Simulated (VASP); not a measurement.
# Ag (P6_3/mmc) in VASP: single point with PBEsol

Aim: the single point of Ag with PBEsol.

All numbers are computed with VASP 6.6.1; they aren't measurements. Logs are shortened: lines on timing, memory, paths and dates and some standing lists are left out, and cuts for length are marked.

### 1 The cell of the first run

The structure is hexagonal, space group P6_3/mmc (No. 194). Conventional cell: a = 2.871 Å, b = 2.871 Å, c = 9.338 Å, α = 90.00°, β = 90.00°, γ = 120.00°. Within 3.8 Å of Ag (site symmetry -6m2) lie 12 Ag at 2.86 to 2.87 Å. Within 3.8 Å of Ag (site symmetry -3m) lie 12 Ag at 2.86 to 2.87 Å.

This isn't the form of Ag at room conditions, which is fcc.

### 2 Single point, PBEsol

File INCAR:

```
SYSTEM = Ag
PREC = Accurate
ENCUT = 520
EDIFF = 1E-6
ISMEAR = 0
SIGMA = 0.15
LREAL = .FALSE.
LASPH = .TRUE.
NELM = 80
ALGO = Fast
ISIF = 2
LWAVE = .FALSE.
LCHARG = .FALSE.
GGA = PS
NBANDS = 30
```

File KPOINTS:

```
regular mesh
0
G
  18 18 6
  0 0 0
```

File POSCAR:

```
Ag
1.0
    2.8709531734      0.0000000000      0.0000000000
   -1.4354765867      2.4863183812      0.0000000000
    0.0000000000      0.0000000000      9.3380588842
Ag
4
Direct
    0.3333333333      0.6666666667      0.2500000000
    0.6666666667      0.3333333333      0.7500000000
    0.0000000000      0.0000000000      0.0000000000
    0.0000000000      0.0000000000      0.5000000000
```

Potentials or basis: VASP PAW PBE potentials, release 64 (Ag).

The run is started by

```sh
$ cat potpaw_PBE.64/Ag/POTCAR > POTCAR
$ mpirun -np 1 vasp_std > vasp.out
```

OUTCAR:

```text
SYSTEM = Ag
   PREC = Accurate
   ENCUT = 520
   EDIFF = 1E-6
   ISMEAR = 0
   LREAL = .FALSE.
   LASPH = .TRUE.
   NELM = 80
   ISIF = 2
   GGA = PS

 ion  position               nearest neighbor table
   1  0.333  0.667  0.250-   3 2.86   4 2.86   3 2.86   4 2.86   3 2.86   4 2.86
   2  0.667  0.333  0.750-   3 2.86   4 2.86   3 2.86   4 2.86   3 2.86   4 2.86
   3  0.000  0.000  0.000-   1 2.86   2 2.86   1 2.86   2 2.86   2 2.86   1 2.86
   4  0.000  0.000  0.500-   1 2.86   2 2.86   1 2.86   2 2.86   2 2.86   1 2.86

  LATTYP: Found a hexagonal cell.
 ALAT       =     2.8709531734
 C/A-ratio  =     3.2525988131

  Lattice vectors:

 A1 = (   2.8709531734,   0.0000000000,   0.0000000000)
 A2 = (  -1.4354765867,   2.4863183812,   0.0000000000)
 A3 = (   0.0000000000,   0.0000000000,   9.3380588842)

Analysis of symmetry for initial positions (statically):
=====================================================================
 Subroutine PRICEL returns:
 Original cell was already a primitive cell.

 Routine SETGRP: Setting up the symmetry group for a
 hexagonal supercell.

 Subroutine GETGRP returns: Found 24 space group operations
 (whereof 12 operations were pure point group operations)
 out of a pool of 24 trial point group operations.

The static configuration has the point symmetry D_3d.
 The point group associated with its full space group is D_6h.

Analysis of symmetry for dynamics (positions and initial velocities):
=====================================================================
 Subroutine PRICEL returns:
 Original cell was already a primitive cell.

 Routine SETGRP: Setting up the symmetry group for a
 hexagonal supercell.

 Subroutine GETGRP returns: Found 24 space group operations
 (whereof 12 operations were pure point group operations)
 out of a pool of 24 trial point group operations.

The dynamic configuration has the point symmetry D_3d.
 The point group associated with its full space group is D_6h.

 Subroutine INISYM returns: Found 24 space group operations
 (whereof 12 operations are pure point group operations),
 and found     1 'primitive' translations

----------------------------------------------------------------------------------------

                                     Primitive cell

  volume of cell :      66.6560

  direct lattice vectors                    reciprocal lattice vectors
     2.870953173  0.000000000  0.000000000     0.348316374  0.201100552  0.000000000
    -1.435476587  2.486318381  0.000000000     0.000000000  0.402201105  0.000000000
     0.000000000  0.000000000  9.338058884     0.000000000  0.000000000  0.107088637

  length of vectors
     2.870953173  2.870953173  9.338058884     0.402201105  0.402201105  0.107088637

  position of ions in fractional coordinates (direct lattice)
     0.333333333  0.666666667  0.250000000
     0.666666667  0.333333333  0.750000000
     0.000000000  0.000000000  0.000000000
     0.000000000  0.000000000  0.500000000

  ion indices of the primitive-cell ions
   primitive index   ion index
                 1           1
                 2           2
                 3           3
                 4           4

----------------------------------------------------------------------------------------

 KPOINTS: regular mesh

Automatic generation of k-mesh.
 Grid dimensions read from file:
 generate k-points for:   18   18    6

 Generating k-lattice:

  Cartesian coordinates                     Fractional coordinates (reciprocal lattice)
     0.019350910  0.011172253  0.000000000     0.055555556 -0.000000000  0.000000000
     0.000000000  0.022344506  0.000000000     0.000000000  0.055555556  0.000000000
     0.000000000  0.000000000  0.017848106     0.000000000  0.000000000  0.166666667

  Length of vectors
     0.022344506  0.022344506  0.017848106

  Shift w.r.t. Gamma in fractional coordinates (k-lattice)
     0.000000000  0.000000000  0.000000000

 Subroutine IBZKPT returns following result:
 ===========================================

 Found    148 irreducible k-points:

 Following reciprocal coordinates:
            Coordinates               Weight
  0.000000  0.000000  0.000000      1.000000
  0.055556 -0.000000  0.000000      6.000000
  0.111111 -0.000000  0.000000      6.000000
  0.166667  0.000000  0.000000      6.000000
  0.222222  0.000000  0.000000      6.000000
  0.277778  0.000000  0.000000      6.000000
[... 16 lines left out ...]
  0.333333  0.111111  0.000000     12.000000
  0.388889  0.111111  0.000000     12.000000
 [... further k-points ...]
   k-points           NKPTS =    148   k-points in BZ     NKDIM =    148   number of bands    NBANDS=     30
   number of dos      NEDOS =    301   number of ions     NIONS =      4
   total plane-waves  NPLWV =  40320
   dimension x,y,z NGX =    24 NGY =   24 NGZ =   70
   dimension x,y,z NGXF=    48 NGYF=   48 NGZF=  140
   ions per type =               4
   NGX,Y,Z   is equivalent  to a cutoff of  13.90, 13.90, 12.46 a.u.
   NGXF,Y,Z  is equivalent  to a cutoff of  27.79, 27.79, 24.92 a.u.
 SYSTEM =  Ag
   PREC   = accura    normal or accurate (medium, high low for compatibility)
   ISTART =      0    job   : 0-new  1-cont  2-samecut
   ICHARG =      2    charge: 1-file 2-atom 10-const
   ISPIN  =      1    spin polarized calculation?
   LNONCOLLINEAR =      F non collinear calculations
   LSORBIT =      F    spin-orbit coupling
   LASPH  =      T    aspherical Exc in radial PAW
   ENCUT  =  520.0 eV  38.22 Ry    6.18 a.u.   5.34  5.34 17.36*2*pi/ulx,y,z
   NELM   =     80;   NELMIN=  2; NELMDL= -5     # of ELM steps
   EDIFF  = 0.1E-05   stopping-criterion for ELM
   LREAL  =      F    real-space projection
   EDIFFG = 0.1E-04   stopping-criterion for IOM
   NSW    =      0    number of steps for IOM
   IBRION =     -1    ionic relax: 0-MD 1-quasi-New 2-CG
   NFREE  =      0    steps in history (QN), initial steepest desc. (CG)
   ISIF   =      2    stress and relaxation
   ISYM   =      2    0-nonsym 1-usesym 2-fastsym
   POTIM  = 0.5000    time-step for ionic-motion
   TEBEG  =    0.0;   TEEND  =   0.0 temperature during run
   PSTRESS=    0.0 pullay stress
   NELECT =      44.0000    total number of electrons
   NUPDOWN=      -1.0000    fix difference up-down
   EMIN   =  10.00;   EMAX   =-10.00  energy-range for DOS
   EFERMI =   0.00;   METHOD = LEGACY
   ISMEAR =     0;   SIGMA  =   0.15  broadening in eV -4-tet -1-fermi 0-gaus
   EFERMI_NEDOS =   21; number of points for ismear=-14 and -15
   IALGO  =     68    algorithm
   IMIX   =      4    mixing-type and parameters
     AMIX     =   0.40;   BMIX     =  1.00
     AMIX_MAG =   1.60;   BMIX_MAG =  1.00
  volume/ion in A,a.u.               =      16.66       112.45
  Fermi-wavevector in a.u.,A,eV,Ry     =   1.425430  2.693672 27.645008  2.031851
  Thomas-Fermi vector in A             =   2.545815
   LORBIT       =      0    0 simple, 1 ext, 2 COOP (PROOUT), +10 PAW based schemes
   GGA     = PS    functional components
   LHFCALC =     F    Hartree Fock is set to
   AEXX    =    0.0000 exact exchange contribution
   IVDW    =     0    specifies the selected vdW correction
   LEPSILON=     F    determine dielectric tensor
   LRPA    =     F    only Hartree local field effects (RPA)
 non-spin polarized calculation
 RMM-DIIS sequential band-by-band and
 Gauss-broadening in eV      SIGMA  =   0.15
  energy-cutoff  :      520.00
  volume of cell :       66.66
 maximum number of plane-waves:      1823
 NGX is ok and might be reduce to    24

 number of electron      43.9999983 magnetization

 Free energy of the ion-electron system (eV)
  ---------------------------------------------------
  ext. energy  EPLUGINS =         0.00000000
  ---------------------------------------------------
  free energy    TOTEN  =       -13.23171139 eV

  energy without entropy =      -13.21833384  energy(sigma->0) =      -13.22502262

 E-fermi :   8.5116     XC(G=0): -12.5490

 val. band max:        8.4970492579   @ k =   0.3889   0.0556   0.0000
 cond. band min:       8.5171377327   @ k =   0.5000   0.0000   0.3333
 fundamental gap:      0.0200884748
 Fermi energy:         8.5116217299

 k-point     1 :       0.0000    0.0000    0.0000
  band No.  band energies     occupation
      1       0.5521      2.00000
      2       1.9923      2.00000
      3       1.9988      2.00000
      4       2.0177      2.00000
      5       3.6814      2.00000
      6       3.6814      2.00000
[... 22 lines left out ...]
     29      24.2446      0.00000
     30      25.1549      0.00000

 k-point     2 :       0.0556   -0.0000    0.0000
  band No.  band energies     occupation
      1       0.6395      2.00000
      2       2.0695      2.00000
      3       2.0712      2.00000
      4       2.0755      2.00000
      5       3.6241      2.00000
      6       3.6531      2.00000
[... 22 lines left out ...]
     29      24.2179      0.00000
     30      24.8842      0.00000

 k-point     3 :       0.1111   -0.0000    0.0000
  band No.  band energies     occupation
      1       0.8944      2.00000
      2       2.2179      2.00000
      3       2.2840      2.00000
      4       2.2884      2.00000
      5       3.4214      2.00000
      6       3.5720      2.00000
[... 22 lines left out ...]
     29      23.8645      0.00000
     30      24.0108      0.00000

 k-point     4 :       0.1667    0.0000    0.0000
  band No.  band energies     occupation
      1       1.2899      2.00000
      2       2.3958      2.00000
      3       2.5557      2.00000
      4       2.5769      2.00000
      5       3.1901      2.00000
      6       3.3532      2.00000
[... 616 lines left out ...]
     29      18.6563      0.00000
     30      20.9044      0.00000

 k-point    23 :       0.3333    0.1111    0.0000
  band No.  band energies     occupation
      1       2.2480      2.00000
      2       2.2599      2.00000
      3       2.3825      2.00000
      4       2.8434      2.00000
      5       2.8833      2.00000
      6       3.1014      2.00000
[... 22 lines left out ...]
     29      18.0421      0.00000
     30      20.2115      0.00000

 k-point    24 :       0.3889    0.1111    0.0000
  band No.  band energies     occupation
      1       2.1516      2.00000
      2       2.1822      2.00000
      3       2.2983      2.00000
      4       2.7602      2.00000
      5       2.8202      2.00000
      6       3.0826      2.00000
[... 22 lines left out ...]
     29      17.6176      0.00000
     30      18.7312      0.00000

 [... further k-points ...]

------------------------ aborting loop because EDIFF is reached ----------------------------------------

  FORCE on cell =-STRESS in cart. coord.  units (eV):
  Direction    XX          YY          ZZ          XY          YZ          ZX
  --------------------------------------------------------------------------------------
  -------------------------------------------------------------------------------------
  Total       -0.1507752     -0.1507752      0.0593565      0.0000000      0.0000000      0.0000000
  in kB       -3.6241069     -3.6241069      1.4267226      0.0000000      0.0000000      0.0000000
  external PRESSURE =      -1.9404971 kB  Pullay stress =       0.0000000 kB

 VOLUME and BASIS-vectors are now :
 -----------------------------------------------------------------------------
  energy-cutoff  :      520.00
  volume of cell :       66.66
      direct lattice vectors                 reciprocal lattice vectors
     2.870953173  0.000000000  0.000000000     0.348316374  0.201100552  0.000000000
    -1.435476587  2.486318381  0.000000000     0.000000000  0.402201105  0.000000000
     0.000000000  0.000000000  9.338058884     0.000000000  0.000000000  0.107088637

 POSITION                                       TOTAL-FORCE (eV/Angst)
 -----------------------------------------------------------------------------------
     -0.00000      1.65755      2.33451        -0.000000     -0.000000      0.000000
      1.43548      0.82877      7.00354         0.000000      0.000000     -0.000000
      0.00000      0.00000      0.00000        -0.000000      0.000000     -0.000000
      0.00000      0.00000      4.66903        -0.000000      0.000000     -0.000000
 -----------------------------------------------------------------------------------
    total drift:                               -0.000000      0.000000      0.000000

  FREE ENERGIE OF THE ION-ELECTRON SYSTEM (eV)
  ---------------------------------------------------
  free  energy   TOTEN  =       -13.2317113938 eV

  energy  without entropy=      -13.2183338408  energy(sigma->0) =      -13.22502262
```

Wall time 2.9 min (1 thread of AMD EPYC 9R45 (Zen 5), shared host); peak memory 0.31 GiB.

Results:

* Free energy: -13.2317 eV
* Pressure: -0.2 GPa
* Band gap on the k mesh: zero (bands 22 and 23 overlap by 6.56 eV)

Caveat: the PAW data sets were made with another functional, which shifts forces and pressure a little.

The gap in the log of VASP goes by the Fermi energy; the results here count the filled bands.